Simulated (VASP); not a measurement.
# Rb (Fm-3m) in VASP: further runs

The runs below take Rb through single point, relaxation of cell and atoms, with PBEsol.

All numbers are computed with VASP 6.6.1; they aren't measurements. Logs are shortened: lines on timing, memory, paths and dates and some standing lists are left out, and cuts for length are marked.

**1. The cell of the first run**

The structure is cubic, space group Fm-3m (No. 225). Conventional cell: a = 6.917 Å, b = 6.917 Å, c = 6.917 Å, α = 90.00°, β = 90.00°, γ = 90.00°.

This isn't the form of Rb at room conditions, which is bcc.

**2. Single point, PBEsol**

The input, INCAR:

```
SYSTEM = Rb
ALGO     = Normal         ! electronic algorithm
EDIFF    = 1E-6           ! SCF threshold, eV
ENCUT    = 500            ! plane-wave cutoff, eV
GGA      = PS             ! functional
GGA_COMPAT= .FALSE.      
ISIF     = 2              ! what is computed and relaxed
ISMEAR   = -1             ! smearing method
ISYM     = 0            
LASPH    = .TRUE.         ! aspherical terms in the spheres
LCHARG   = .FALSE.        ! write CHGCAR
LREAL    = .FALSE.        ! projectors in reciprocal space
LWAVE    = .FALSE.        ! write WAVECAR
NBANDS   = 10             ! bands
NELM     = 120            ! most SCF steps
PREC     = Accurate       ! precision mode
SIGMA    = 0.08           ! smearing width, eV
```

The input, KPOINTS:

```
k-points
0
G
  9 9 9
  0 0 0
```

The input, POSCAR:

```
Rb
1.0
    0.0000000000      3.4586814895      3.4586814895
    3.4586814895      0.0000000000      3.4586814895
    3.4586814895      3.4586814895      0.0000000000
Rb
1
Direct
    0.0000000000      0.0000000000      0.0000000000
```

Potentials or basis: VASP PAW PBE potentials, release 64 (Rb_sv).

Launch:

```bash
$ cat potpaw_PBE.64/Rb_sv/POTCAR > POTCAR
$ mpirun -np 1 vasp_std > vasp.out
```

OUTCAR:

```text
SYSTEM = Rb
   EDIFF = 1E-6
   ENCUT = 500
   GGA = PS
   ISIF = 2
   ISMEAR = -1
   ISYM = 0
   LASPH = .TRUE.
   LREAL = .FALSE.
   NELM = 120
   PREC = Accurate

 ion  position               nearest neighbor table
   1  0.000  0.000  0.000-

IMPORTANT INFORMATION: All symmetrisations will be switched off!
NOSYMM: (Re-)initialisation of all symmetry stuff for point group C_1.

----------------------------------------------------------------------------------------

                                     Primitive cell

  volume of cell :      82.7488

  direct lattice vectors                    reciprocal lattice vectors
     0.000000000  3.458681489  3.458681489    -0.144563760  0.144563760  0.144563760
     3.458681489  0.000000000  3.458681489     0.144563760 -0.144563760  0.144563760
     3.458681489  3.458681489  0.000000000     0.144563760  0.144563760 -0.144563760

  length of vectors
     4.891314270  4.891314270  4.891314270     0.250391777  0.250391777  0.250391777

  position of ions in fractional coordinates (direct lattice)
     0.000000000  0.000000000  0.000000000

  ion indices of the primitive-cell ions
   primitive index   ion index
                 1           1

----------------------------------------------------------------------------------------

 KPOINTS: k-points

Automatic generation of k-mesh.
 Grid dimensions read from file:
 generate k-points for:    9    9    9

 Generating k-lattice:

  Cartesian coordinates                     Fractional coordinates (reciprocal lattice)
    -0.016062640  0.016062640  0.016062640     0.111111111  0.000000000  0.000000000
     0.016062640 -0.016062640  0.016062640     0.000000000  0.111111111  0.000000000
     0.016062640  0.016062640 -0.016062640     0.000000000  0.000000000  0.111111111

  Length of vectors
     0.027821309  0.027821309  0.027821309

  Shift w.r.t. Gamma in fractional coordinates (k-lattice)
     0.000000000  0.000000000  0.000000000

 Subroutine IBZKPT returns following result:
 ===========================================

 Found    365 irreducible k-points:

 Following reciprocal coordinates:
            Coordinates               Weight
  0.000000  0.000000  0.000000      1.000000
  0.111111  0.000000  0.000000      2.000000
  0.000000  0.111111  0.000000      2.000000
  0.000000  0.000000  0.111111      2.000000
  0.111111  0.111111  0.111111      2.000000
  0.222222  0.000000  0.000000      2.000000
[... 16 lines left out ...]
  0.111111  0.000000  0.222222      2.000000
  0.111111  0.111111 -0.111111      2.000000
 [... further k-points ...]
   k-points           NKPTS =    365   k-points in BZ     NKDIM =    365   number of bands    NBANDS=     10
   number of dos      NEDOS =    301   number of ions     NIONS =      1
   total plane-waves  NPLWV =  46656
   dimension x,y,z NGX =    36 NGY =   36 NGZ =   36
   dimension x,y,z NGXF=    72 NGYF=   72 NGZF=   72
   ions per type =               1
   NGX,Y,Z   is equivalent  to a cutoff of  12.24, 12.24, 12.24 a.u.
   NGXF,Y,Z  is equivalent  to a cutoff of  24.47, 24.47, 24.47 a.u.
 SYSTEM =  Rb
   PREC   = accura    normal or accurate (medium, high low for compatibility)
   ISTART =      0    job   : 0-new  1-cont  2-samecut
   ICHARG =      2    charge: 1-file 2-atom 10-const
   ISPIN  =      1    spin polarized calculation?
   LNONCOLLINEAR =      F non collinear calculations
   LSORBIT =      F    spin-orbit coupling
   LASPH  =      T    aspherical Exc in radial PAW
   ENCUT  =  500.0 eV  36.75 Ry    6.06 a.u.   8.92  8.92  8.92*2*pi/ulx,y,z
   NELM   =    120;   NELMIN=  2; NELMDL= -5     # of ELM steps
   EDIFF  = 0.1E-05   stopping-criterion for ELM
   LREAL  =      F    real-space projection
   EDIFFG = 0.1E-04   stopping-criterion for IOM
   NSW    =      0    number of steps for IOM
   IBRION =     -1    ionic relax: 0-MD 1-quasi-New 2-CG
   NFREE  =      0    steps in history (QN), initial steepest desc. (CG)
   ISIF   =      2    stress and relaxation
   ISYM   =      0    0-nonsym 1-usesym 2-fastsym
   POTIM  = 0.5000    time-step for ionic-motion
   TEBEG  =    0.0;   TEEND  =   0.0 temperature during run
   PSTRESS=    0.0 pullay stress
   NELECT =       9.0000    total number of electrons
   NUPDOWN=      -1.0000    fix difference up-down
   EMIN   =  10.00;   EMAX   =-10.00  energy-range for DOS
   EFERMI =   0.00;   METHOD = LEGACY
   ISMEAR =    -1;   SIGMA  =   0.08  broadening in eV -4-tet -1-fermi 0-gaus
   EFERMI_NEDOS =   21; number of points for ismear=-14 and -15
   IALGO  =     38    algorithm
   IMIX   =      4    mixing-type and parameters
     AMIX     =   0.40;   BMIX     =  1.00
     AMIX_MAG =   1.60;   BMIX_MAG =  1.00
  volume/ion in A,a.u.               =      82.75       558.42
  Fermi-wavevector in a.u.,A,eV,Ry     =   0.781451  1.476728  8.308611  0.610666
  Thomas-Fermi vector in A             =   1.884971
   LORBIT       =      0    0 simple, 1 ext, 2 COOP (PROOUT), +10 PAW based schemes
   GGA     = PS    functional components
   LHFCALC =     F    Hartree Fock is set to
   AEXX    =    0.0000 exact exchange contribution
   IVDW    =     0    specifies the selected vdW correction
   LEPSILON=     F    determine dielectric tensor
   LRPA    =     F    only Hartree local field effects (RPA)
 non-spin polarized calculation
  energy-cutoff  :      500.00
  volume of cell :       82.75
 maximum number of plane-waves:      2122
   NGX = 17   NGY = 17   NGZ = 17

 number of electron       9.0000000 magnetization

 Free energy of the ion-electron system (eV)
  ---------------------------------------------------
  ext. energy  EPLUGINS =         0.00000000
  ---------------------------------------------------
  free energy    TOTEN  =        -1.03353625 eV

  energy without entropy =       -1.01538458  energy(sigma->0) =       -1.02446041

 E-fermi :   0.1903     XC(G=0):  -5.7625

 val. band max:        0.0492114972   @ k =   0.0000   0.4444   0.0000
 cond. band min:       0.2096163092   @ k =   0.4444   0.0000   0.3333
 fundamental gap:      0.1604048119
 Fermi energy:         0.1903009588

 k-point     1 :       0.0000    0.0000    0.0000
  band No.  band energies     occupation
      1     -28.6401      2.00000
      2     -12.6772      2.00000
      3     -12.6772      2.00000
      4     -12.6772      2.00000
      5      -1.9430      2.00000
      6       3.8396      0.00000
      7       3.8396      0.00000
      8       3.8396      0.00000
      9       5.2796      0.00000
     10       5.2796      0.00000

 k-point     2 :       0.1111    0.0000    0.0000
  band No.  band energies     occupation
      1     -28.6394      2.00000
      2     -12.6932      2.00000
      3     -12.6793      2.00000
      4     -12.6793      2.00000
      5      -1.7928      2.00000
      6       3.4565      0.00000
      7       3.9025      0.00000
      8       3.9025      0.00000
      9       5.1173      0.00000
     10       5.1173      0.00000

 k-point     3 :       0.0000    0.1111    0.0000
  band No.  band energies     occupation
      1     -28.6394      2.00000
      2     -12.6932      2.00000
      3     -12.6793      2.00000
      4     -12.6793      2.00000
      5      -1.7928      2.00000
      6       3.4565      0.00000
      7       3.9025      0.00000
      8       3.9025      0.00000
      9       5.1173      0.00000
     10       5.1173      0.00000

 k-point     4 :       0.0000    0.0000    0.1111
  band No.  band energies     occupation
      1     -28.6394      2.00000
      2     -12.6932      2.00000
      3     -12.6793      2.00000
      4     -12.6793      2.00000
      5      -1.7928      2.00000
      6       3.4565      0.00000
      7       3.9025      0.00000
      8       3.9025      0.00000
      9       5.1173      0.00000
     10       5.1173      0.00000

 k-point     5 :       0.1111    0.1111    0.1111
  band No.  band energies     occupation
      1     -28.6394      2.00000
      2     -12.6932      2.00000
      3     -12.6793      2.00000
      4     -12.6793      2.00000
      5      -1.7928      2.00000
      6       3.4565      0.00000
      7       3.9025      0.00000
      8       3.9025      0.00000
      9       5.1173      0.00000
     10       5.1173      0.00000

 k-point     6 :       0.2222    0.0000    0.0000
  band No.  band energies     occupation
      1     -28.6376      2.00000
      2     -12.7331      2.00000
      3     -12.6846      2.00000
      4     -12.6846      2.00000
      5      -1.3615      2.00000
      6       2.7137      0.00000
      7       3.9399      0.00000
      8       3.9399      0.00000
      9       5.0406      0.00000
     10       5.0406      0.00000
[... 183 lines left out ...]
 k-point    21 :       0.2222    0.1111    0.0000
  band No.  band energies     occupation
      1     -28.6378      2.00000
      2     -12.7223      2.00000
      3     -12.6892      2.00000
      4     -12.6871      2.00000
      5      -1.4061      2.00000
      6       2.9089      0.00000
      7       3.8412      0.00000
      8       3.9547      0.00000
      9       4.4418      0.00000
     10       5.4218      0.00000

 k-point    22 :       0.0000    0.2222    0.1111
  band No.  band energies     occupation
      1     -28.6378      2.00000
      2     -12.7223      2.00000
      3     -12.6892      2.00000
      4     -12.6871      2.00000
      5      -1.4061      2.00000
      6       2.9089      0.00000
      7       3.8412      0.00000
      8       3.9547      0.00000
      9       4.4418      0.00000
     10       5.4218      0.00000

 k-point    23 :       0.1111    0.0000    0.2222
  band No.  band energies     occupation
      1     -28.6378      2.00000
      2     -12.7223      2.00000
      3     -12.6892      2.00000
      4     -12.6871      2.00000
      5      -1.4061      2.00000
      6       2.9089      0.00000
      7       3.8412      0.00000
      8       3.9547      0.00000
      9       4.4418      0.00000
     10       5.4218      0.00000

 k-point    24 :       0.1111    0.1111   -0.1111
  band No.  band energies     occupation
      1     -28.6378      2.00000
      2     -12.7223      2.00000
      3     -12.6892      2.00000
      4     -12.6871      2.00000
      5      -1.4061      2.00000
      6       2.9089      0.00000
      7       3.8412      0.00000
      8       3.9547      0.00000
      9       4.4418      0.00000
     10       5.4218      0.00000

 [... further k-points ...]

------------------------ aborting loop because EDIFF is reached ----------------------------------------

  FORCE on cell =-STRESS in cart. coord.  units (eV):
  Direction    XX          YY          ZZ          XY          YZ          ZX
  --------------------------------------------------------------------------------------
  -------------------------------------------------------------------------------------
  Total        0.0727011      0.0726948      0.0727029     -0.0000009      0.0000016      0.0000029
  in kB        1.4076334      1.4075121      1.4076698     -0.0000165      0.0000317      0.0000552
  external PRESSURE =       1.4076051 kB  Pullay stress =       0.0000000 kB

 VOLUME and BASIS-vectors are now :
 -----------------------------------------------------------------------------
  energy-cutoff  :      500.00
  volume of cell :       82.75
      direct lattice vectors                 reciprocal lattice vectors
     0.000000000  3.458681489  3.458681489    -0.144563760  0.144563760  0.144563760
     3.458681489  0.000000000  3.458681489     0.144563760 -0.144563760  0.144563760
     3.458681489  3.458681489  0.000000000     0.144563760  0.144563760 -0.144563760

 POSITION                                       TOTAL-FORCE (eV/Angst)
 -----------------------------------------------------------------------------------
      0.00000      0.00000      0.00000        -0.000001      0.000001      0.000003
 -----------------------------------------------------------------------------------
    total drift:                               -0.000001      0.000001      0.000003

  FREE ENERGIE OF THE ION-ELECTRON SYSTEM (eV)
  ---------------------------------------------------
  free  energy   TOTEN  =        -1.0335362478 eV

  energy  without entropy=       -1.0153845797  energy(sigma->0) =       -1.02446041
```

Run time: 2 min. Hardware: 1 thread of Intel Xeon 8481C, shared host; peak memory 0.4 GiB.

What came out:

```
Free energy            : -1.0335 eV
Pressure               : 0.1 GPa
Band gap on the k mesh : zero (an odd number of electrons rules out a gap without spin polarisation)
```

Levels at points of the mesh, in eV from the Fermi level:
| k point | band 1 | band 2 | band 3 | band 4 | band 5 | band 6 | band 7 | band 8 |
| --- | --- | --- | --- | --- | --- | --- | --- | --- |
| (0.00, 0.00, 0.00) | -28.83 | -12.87 | -12.87 | -12.87 | -2.13 | 3.65 | 3.65 | 3.65 |

Caveat: the PAW data sets were made with another functional, which shifts forces and pressure a little.

**3. Relaxation of cell and atoms, PBEsol**

This run uses another cell than the first one, of 87.10 Å³/atom.

The input, INCAR:

```
SYSTEM = Rb
ALGO = Normal
EDIFF = 1E-7
EDIFFG = -0.005
ENCUT = 500
GGA = PS
GGA_COMPAT = .False.
IBRION = 2
ISIF = 3
ISMEAR = -1
LASPH = .True.
LCHARG = .False.
LREAL = .False.
LWAVE = .False.
NELM = 120
NELMIN = 4
NSW = 60
PREC = Accurate
SIGMA = 0.08
```

The input, KPOINTS:

```
k-points
0
Gamma
  9 9 9
  0 0 0
```

The input, POSCAR:

```
Rb
1.0
    0.0000000000      3.5183256500      3.5183256500
    3.5183256500      0.0000000000      3.5183256500
    3.5183256500      3.5183256500      0.0000000000
Rb
1
Direct
    0.0000000000      0.0000000000      0.0000000000
```

Potentials or basis: VASP PAW PBE potentials, release 64 (Rb_sv).

Launch:

```bash
$ cat potpaw_PBE.64/Rb_sv/POTCAR > POTCAR
$ mpirun -np 1 vasp_std > vasp.out
```

Wall time 54 s (1 thread of Intel Xeon (Emerald Rapids), shared host); peak memory 0.22 GiB.

It converged, with:

* Free energy: -1.0352 eV
* Relaxed volume: 86.56 Å³/atom
* Relaxed cell: a = 4.965 Å, b = 4.965 Å, c = 4.965 Å, α = 60.00°, β = 60.00°, γ = 60.00°
* Space group after relaxing (to 0.1 Å): Fm-3m (No. 225)
* Energy gained by relaxing: 0.0 meV/atom
* Ionic steps: 3
* Pressure after relaxing: 0.0 GPa
* Band gap on the k mesh: zero (an odd number of electrons rules out a gap without spin polarisation)

Final structure:
```
Rb
1.0
     0.00000    3.51104    3.51104
     3.51104    0.00000    3.51104
     3.51104    3.51104    0.00000
Rb
1
Direct
  0.00000 0.00000 0.00000
```

Levels at points of the mesh, in eV from the Fermi level:
| k point | band 1 | band 2 | band 3 | band 4 | band 5 | band 6 | band 7 | band 8 |
| --- | --- | --- | --- | --- | --- | --- | --- | --- |
| (0.00, 0.00, 0.00) | -28.85 | -12.89 | -12.89 | -12.89 | -2.07 | 3.61 | 3.61 | 3.61 |

Caveat: the PAW data sets were made with another functional, which shifts forces and pressure a little.

**4. Single point, PBEsol (82.75 Å³/atom)**

The input, INCAR:

```
PREC = Accurate
ENCUT = 500
EDIFF = 1E-6
ISMEAR = -1
SIGMA = 0.08
LREAL = False
LASPH = True
NELM = 120
ALGO = Normal
ISIF = 2
LWAVE = False
LCHARG = True
GGA = PS
LELF = True
LVHAR = True
NBANDS = 10
GGA_COMPAT = False
```

The input, KPOINTS:

```
Automatic mesh
0
Gamma
  9 9 9
```

The input, POSCAR:

```
Rb
1.0
    0.0000000000      3.4586814895      3.4586814895
    3.4586814895      0.0000000000      3.4586814895
    3.4586814895      3.4586814895      0.0000000000
Rb
1
Direct
    0.0000000000      0.0000000000      0.0000000000
```

Launch:

```bash
$ cat potpaw_PBE.64/Rb_sv/POTCAR > POTCAR
$ mpirun -np 1 vasp_std > vasp.out
```

It took 36 s on 1 thread of Intel Xeon 8481C, shared host; peak memory 0.2 GiB.

It converged, with:

* Free energy: -1.0335 eV
* Pressure: 0.1 GPa
* Band gap on the k mesh: zero (an odd number of electrons rules out a gap without spin polarisation)

Levels at points of the mesh, in eV from the Fermi level:
| k point | band 2 | band 3 | band 4 | band 5 | band 6 | band 7 | band 8 | band 9 |
| --- | --- | --- | --- | --- | --- | --- | --- | --- |
| (0.00, 0.00, 0.00) | -12.87 | -12.87 | -12.87 | -2.13 | 3.65 | 3.65 | 3.65 | 5.09 |

Caveat: the PAW data sets were made with another functional, which shifts forces and pressure a little.

The gap in the log of VASP goes by the Fermi energy; the results here count the filled bands.